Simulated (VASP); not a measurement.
# LuHgBi2O4 in VASP: single point with PBE

Aim: the single point of LuHgBi2O4 with PBE.

Everything below comes from runs of VASP 6.6.1. Logs are shortened: lines on timing, memory, paths and dates and some standing lists are left out, and cuts for length are marked.

## (1) The cell of the first run

The cell holds a slab with vacuum, 8 atoms: a = 3.952 Å, b = 8.841 Å, c = 14.683 Å, α = 90.00°, β = 90.00°, γ = 84.56°.

## (2) Single point, PBE

Input file POSCAR:

```
LuHgBi2O4
1.0
   -3.9517210000      0.0000000000      0.0000000000
   -0.8382290000      8.8015670000      0.0000000000
    0.0000000000      0.0000000000    -14.6825050000
Lu Bi O Hg
1 2 4 1
Direct
    0.9782870000      0.9744130000      0.9405800000
    0.4660830000      0.3091150000      0.8152810000
    0.4632860000      0.7320820000      0.7988920000
    0.4631510000      0.1443550000      0.9475500000
    0.0179130000      0.1478840000      0.8032210000
    0.4673930000      0.8672140000      0.9410090000
    0.0356870000      0.8421830000      0.8032150000
    0.0453410000      0.5049360000      0.9296280000
```

Input file INCAR.step1:

```
SYSTEM = LuHgBi2O4
PREC     = Accurate       ! precision mode
ENCUT    = 520            ! plane-wave cutoff, eV
EDIFF    = 1E-6           ! SCF threshold, eV
ISMEAR   = 1              ! smearing method
SIGMA    = 0.013          ! smearing width, eV
LREAL    = .FALSE.        ! projectors in reciprocal space
LASPH    = .TRUE.         ! aspherical terms in the spheres
NELM     = 120            ! most SCF steps
ALGO     = Normal         ! electronic algorithm
ISIF     = 2              ! what is computed and relaxed
LWAVE    = .FALSE.        ! write WAVECAR
LCHARG   = .TRUE.         ! write CHGCAR
GGA      = PE             ! functional
NBANDS   = 56             ! bands
GGA_COMPAT= .FALSE.      
NEDOS    = 2001           ! points of the DOS
LORBIT   = 11             ! projections on sites
NELMDL   = -8
```

Input file KPOINTS.step1:

```
Automatic mesh
0
Gamma
  5 2 1
  0.5 0.5 0
```

Input file INCAR.step2:

```
SYSTEM = LuHgBi2O4
PREC     = Accurate       ! precision mode
ENCUT    = 520            ! plane-wave cutoff, eV
EDIFF    = 1E-6           ! SCF threshold, eV
ISMEAR   = 0              ! smearing method
SIGMA    = 0.013          ! smearing width, eV
LREAL    = .FALSE.        ! projectors in reciprocal space
LASPH    = .TRUE.         ! aspherical terms in the spheres
NELM     = 120            ! most SCF steps
ALGO     = Normal         ! electronic algorithm
ISIF     = 2              ! what is computed and relaxed
LWAVE    = .FALSE.        ! write WAVECAR
LCHARG   = .FALSE.        ! write CHGCAR
GGA      = PE             ! functional
LORBIT   = 11             ! projections on sites
NBANDS   = 56             ! bands
NEDOS    = 1001           ! points of the DOS
ICHARG   = 11             ! starting density
GGA_COMPAT= .FALSE.      
NELMDL   = -8
```

Input file KPOINTS.step2:

```
Automatic mesh
0
G
  8 3 1
  0 0 0
```

Potentials or basis: VASP PAW PBE potentials, release 64 (Lu, Bi_d, O, Hg).

Command:

```
cat potpaw_PBE.64/Lu/POTCAR potpaw_PBE.64/Bi_d/POTCAR potpaw_PBE.64/O/POTCAR potpaw_PBE.64/Hg/POTCAR > POTCAR
cp INCAR.step1 INCAR
cp KPOINTS.step1 KPOINTS
mpirun -np 1 vasp_std > vasp.out
cp INCAR.step2 INCAR
cp KPOINTS.step2 KPOINTS
mpirun -np 1 vasp_std > vasp.out
```

OUTCAR:

```text
SYSTEM = LuHgBi2O4
   PREC = Accurate
   ENCUT = 520
   EDIFF = 1E-6
   ISMEAR = 0
   LREAL = .FALSE.
   LASPH = .TRUE.
   NELM = 120
   ISIF = 2
   GGA = PE
   LORBIT = 11
   ICHARG = 11
   NELMDL = -8

 ion  position               nearest neighbor table
   1  0.978  0.974  0.941-   6 2.07   6 2.31   7 2.33   4 2.41   4 2.55   5 2.55   3 3.44   3 3.73

   2  0.466  0.309  0.815-   5 2.38   4 2.43   5 2.50   8 2.83   8 3.44   3 3.75
   3  0.463  0.732  0.799-   7 1.87   6 2.41   7 2.55   8 3.33   1 3.44   8 3.48   1 3.73   2 3.75

   4  0.463  0.144  0.948-   1 2.41   2 2.43   1 2.55
   5  0.018  0.148  0.803-   2 2.38   2 2.50   1 2.55
   6  0.467  0.867  0.941-   1 2.07   1 2.31   3 2.41
   7  0.036  0.842  0.803-   3 1.87   1 2.33   3 2.55
   8  0.045  0.505  0.930-   2 2.83   3 3.33   2 3.44   3 3.48

  LATTYP: Found a simple monoclinic cell.
 ALAT       =     3.9517210000
 B/A-ratio  =     3.7154710568
 C/A-ratio  =     2.2373522400
 COS(beta)  =    -0.0948073579

  Lattice vectors:

 A1 = (  -3.9517210000,   0.0000000000,   0.0000000000)
 A2 = (   0.0000000000,   0.0000000000, -14.6825050000)
 A3 = (   0.8382290000,  -8.8015670000,   0.0000000000)

Analysis of symmetry for initial positions (statically):
=====================================================================
 Subroutine PRICEL returns:
 Original cell was already a primitive cell.

 Routine SETGRP: Setting up the symmetry group for a
 simple monoclinic supercell.

 Subroutine GETGRP returns: Found  1 space group operations
 (whereof  1 operations were pure point group operations)
 out of a pool of  4 trial point group operations.

The static configuration has the point symmetry C_1 .

Analysis of symmetry for dynamics (positions and initial velocities):
=====================================================================
 Subroutine PRICEL returns:
 Original cell was already a primitive cell.

 Routine SETGRP: Setting up the symmetry group for a
 simple monoclinic supercell.

 Subroutine GETGRP returns: Found  1 space group operations
 (whereof  1 operations were pure point group operations)
 out of a pool of  4 trial point group operations.

The dynamic configuration has the point symmetry C_1 .

 Subroutine INISYM returns: Found  1 space group operations
 (whereof  1 operations are pure point group operations),
 and found     1 'primitive' translations

----------------------------------------------------------------------------------------

                                     Primitive cell

  volume of cell :     510.6772

  direct lattice vectors                    reciprocal lattice vectors
    -3.951721000  0.000000000  0.000000000    -0.253054302 -0.024099965  0.000000000
    -0.838229000  8.801567000  0.000000000     0.000000000  0.113616132  0.000000000
     0.000000000  0.000000000-14.682505000     0.000000000  0.000000000 -0.068108269

  length of vectors
     3.951721000  8.841391831 14.682505000     0.254199308  0.113616132  0.068108269

  position of ions in fractional coordinates (direct lattice)
     0.978287000  0.974413000  0.940580000
     0.466083000  0.309115000  0.815281000
     0.463286000  0.732082000  0.798892000
     0.463151000  0.144355000  0.947550000
     0.017913000  0.147884000  0.803221000
     0.467393000  0.867214000  0.941009000
     0.035687000  0.842183000  0.803215000
     0.045341000  0.504936000  0.929628000

  ion indices of the primitive-cell ions
   primitive index   ion index
                 1           1
                 2           2
                 3           3
                 4           4
                 5           5
                 6           6
                 7           7
                 8           8

----------------------------------------------------------------------------------------

 KPOINTS: Automatic mesh

Automatic generation of k-mesh.
 Grid dimensions read from file:
 generate k-points for:    8    3    1

 Generating k-lattice:

  Cartesian coordinates                     Fractional coordinates (reciprocal lattice)
    -0.031631788 -0.003012496  0.000000000     0.125000000  0.000000000  0.000000000
     0.000000000  0.037872044  0.000000000     0.000000000  0.333333333  0.000000000
     0.000000000  0.000000000 -0.068108269     0.000000000  0.000000000  1.000000000

  Length of vectors
     0.031774913  0.037872044  0.068108269

  Shift w.r.t. Gamma in fractional coordinates (k-lattice)
     0.000000000  0.000000000  0.000000000

 Subroutine IBZKPT returns following result:
 ===========================================

 Found     13 irreducible k-points:

 Following reciprocal coordinates:
            Coordinates               Weight
  0.000000  0.000000  0.000000      1.000000
  0.125000  0.000000  0.000000      2.000000
  0.250000  0.000000  0.000000      2.000000
  0.375000  0.000000  0.000000      2.000000
  0.500000  0.000000  0.000000      1.000000
  0.000000  0.333333  0.000000      2.000000
  0.125000  0.333333  0.000000      2.000000
  0.250000  0.333333  0.000000      2.000000
  0.375000  0.333333  0.000000      2.000000
  0.500000  0.333333  0.000000      2.000000
 -0.375000  0.333333  0.000000      2.000000
 -0.250000  0.333333  0.000000      2.000000
 -0.125000  0.333333  0.000000      2.000000
   k-points           NKPTS =     13   k-points in BZ     NKDIM =     13   number of bands    NBANDS=     56
   number of dos      NEDOS =   1001   number of ions     NIONS =      8
   total plane-waves  NPLWV = 235200
   dimension x,y,z NGX =    30 NGY =   70 NGZ =  112
   dimension x,y,z NGXF=    60 NGYF=  140 NGZF=  224
   ions per type =               1   2   4   1
   NGX,Y,Z   is equivalent  to a cutoff of  12.62, 13.16, 12.68 a.u.
   NGXF,Y,Z  is equivalent  to a cutoff of  25.24, 26.32, 25.36 a.u.
 SYSTEM =  LuHgBi2O4
   PREC   = accura    normal or accurate (medium, high low for compatibility)
   ISTART =      0    job   : 0-new  1-cont  2-samecut
   ICHARG =     11    charge: 1-file 2-atom 10-const
   ISPIN  =      1    spin polarized calculation?
   LNONCOLLINEAR =      F non collinear calculations
   LSORBIT =      F    spin-orbit coupling
   LASPH  =      T    aspherical Exc in radial PAW
   ENCUT  =  520.0 eV  38.22 Ry    6.18 a.u.   7.35 16.44 27.30*2*pi/ulx,y,z
   NELM   =    120;   NELMIN=  2; NELMDL= -8     # of ELM steps
   EDIFF  = 0.1E-05   stopping-criterion for ELM
   LREAL  =      F    real-space projection
   EDIFFG = 0.1E-04   stopping-criterion for IOM
   NSW    =      0    number of steps for IOM
   IBRION =     -1    ionic relax: 0-MD 1-quasi-New 2-CG
   NFREE  =      0    steps in history (QN), initial steepest desc. (CG)
   ISIF   =      2    stress and relaxation
   ISYM   =      2    0-nonsym 1-usesym 2-fastsym
   POTIM  = 0.5000    time-step for ionic-motion
   TEBEG  =    0.0;   TEEND  =   0.0 temperature during run
   PSTRESS=    0.0 pullay stress
   NELECT =      91.0000    total number of electrons
   NUPDOWN=      -1.0000    fix difference up-down
   EMIN   =  10.00;   EMAX   =-10.00  energy-range for DOS
   EFERMI =   0.00;   METHOD = LEGACY
   ISMEAR =     0;   SIGMA  =   0.01  broadening in eV -4-tet -1-fermi 0-gaus
   EFERMI_NEDOS =   21; number of points for ismear=-14 and -15
   IALGO  =     38    algorithm
   IMIX   =      4    mixing-type and parameters
     AMIX     =   0.40;   BMIX     =  1.00
     AMIX_MAG =   1.60;   BMIX_MAG =  1.00
  volume/ion in A,a.u.               =      63.83       430.78
  Fermi-wavevector in a.u.,A,eV,Ry     =   0.921241  1.740893 11.547054  0.848685
  Thomas-Fermi vector in A             =   2.046635
   LORBIT       =     11    0 simple, 1 ext, 2 COOP (PROOUT), +10 PAW based schemes
   GGA     = PE    functional components
   LHFCALC =     F    Hartree Fock is set to
   AEXX    =    0.0000 exact exchange contribution
   IVDW    =     0    specifies the selected vdW correction
   LEPSILON=     F    determine dielectric tensor
   LRPA    =     F    only Hartree local field effects (RPA)
 non-spin polarized calculation
 Gauss-broadening in eV      SIGMA  =   0.01
  energy-cutoff  :      520.00
  volume of cell :      510.68
 maximum number of plane-waves:     13797
 NGX is ok and might be reduce to    30

 number of electron      91.0000002 magnetization

 Free energy of the ion-electron system (eV)
  ---------------------------------------------------
  ext. energy  EPLUGINS =         0.00000000
  ---------------------------------------------------
  free energy    TOTEN  =       -39.81946331 eV

  energy without entropy =      -39.81946325  energy(sigma->0) =      -39.81946328

 E-fermi :  -1.3116     XC(G=0):  -3.9373

 val. band max:       -1.3524487772   @ k =   0.1250   0.0000   0.0000
 cond. band min:      -1.2708685503   @ k =   0.3750   0.3333   0.0000
 fundamental gap:      0.0815802269
 Fermi energy:        -1.3116339732

 k-point     1 :       0.0000    0.0000    0.0000
  band No.  band energies     occupation
      1     -56.9472      2.00000
      2     -27.8880      2.00000
      3     -27.7062      2.00000
      4     -27.4441      2.00000
      5     -25.5745      2.00000
      6     -25.0198      2.00000
[... 756 lines left out ...]
     55       2.9191      0.00000
     56       3.1871      0.00000

------------------------ aborting loop because EDIFF is reached ----------------------------------------

  FORCE on cell =-STRESS in cart. coord.  units (eV):
  Direction    XX          YY          ZZ          XY          YZ          ZX
  --------------------------------------------------------------------------------------
  -------------------------------------------------------------------------------------
  Total       -2.1888731     -2.6093772     -6.1543306      6.8994948     -3.5040000      1.0993312
  in kB       -6.8672796     -8.1865519    -19.3083415     21.6461889    -10.9933041      3.4489961
  external PRESSURE =     -11.4540577 kB  Pullay stress =       0.0000000 kB

 VOLUME and BASIS-vectors are now :
 -----------------------------------------------------------------------------
  energy-cutoff  :      520.00
  volume of cell :      510.68
      direct lattice vectors                 reciprocal lattice vectors
    -3.951721000  0.000000000  0.000000000    -0.253054302 -0.024099965  0.000000000
    -0.838229000  8.801567000  0.000000000     0.000000000  0.113616132  0.000000000
     0.000000000  0.000000000-14.682505000     0.000000000  0.000000000 -0.068108269

 POSITION                                       TOTAL-FORCE (eV/Angst)
 -----------------------------------------------------------------------------------
     -4.68270      8.57636    -13.81007         0.992164      2.584701      2.263482
     -2.10094      2.72070    -11.97037        -0.258361     -4.407445     -1.212617
     -2.44443      6.44347    -11.72974        -4.473221     -1.798067     -1.049188
     -1.95125      1.27055    -13.91241        -0.490356      1.169771      0.848900
     -0.19475      1.30161    -11.79330         0.382859      1.894489     -0.282001
     -2.57393      7.63284    -13.81637        -1.700155     -2.123859      0.377087
     -0.84697      7.41253    -11.79321         4.973203      2.243685     -0.212493
     -0.60243      4.44423    -13.64927         0.573868      0.436725     -0.733170
 -----------------------------------------------------------------------------------
    total drift:                               -0.000958      0.021109     -0.012497

  FREE ENERGIE OF THE ION-ELECTRON SYSTEM (eV)
  ---------------------------------------------------
  free  energy   TOTEN  =       -39.8194633139 eV

  energy  without entropy=      -39.8194632482  energy(sigma->0) =      -39.81946328

 total charge

# of ion       s       p       d       f       tot
--------------------------------------------------
    1        2.199   6.082   0.724  14.102  23.106
    2        1.558   1.042   9.954   0.000  12.553
    3        1.547   1.193  10.035   0.000  12.775
    4        1.577   3.285   0.000   0.000   4.862
    5        1.588   3.246   0.000   0.000   4.834
    6        1.574   3.401   0.000   0.000   4.975
    7        1.587   3.446   0.000   0.000   5.034
    8        0.986   0.145   9.335   0.000  10.465
--------------------------------------------------
tot         12.614  21.840  30.047  14.102  78.604
```

It took 25 min on 1 thread of AMD EPYC 7R13, shared host; peak memory 0.7 GiB.

What came out:

```
Valence electrons inside the program's atomic spheres : Lu 23.11; Bi 12.55, 12.78; O 4.86, 4.83, 4.97, 5.03; Hg 10.46
```

Levels at points of the mesh, in eV from the Fermi level:
```tsv
k point	band 44	band 45	band 46	band 47	band 48	band 49
(0.00, 0.00, 0.00)	-1.26	-1.16	-0.26	0.81	0.92	2.31
(0.50, 0.00, 0.00)	-1.16	-0.82	-0.30	0.82	1.30	1.58
```

Caveat: there is no dipole correction, which matters where the two faces differ; spin-orbit coupling is left out, which moves the levels of the heavy elements; an odd number of electrons without spin polarisation forces a metal; a magnetic or distorted state may lie lower.
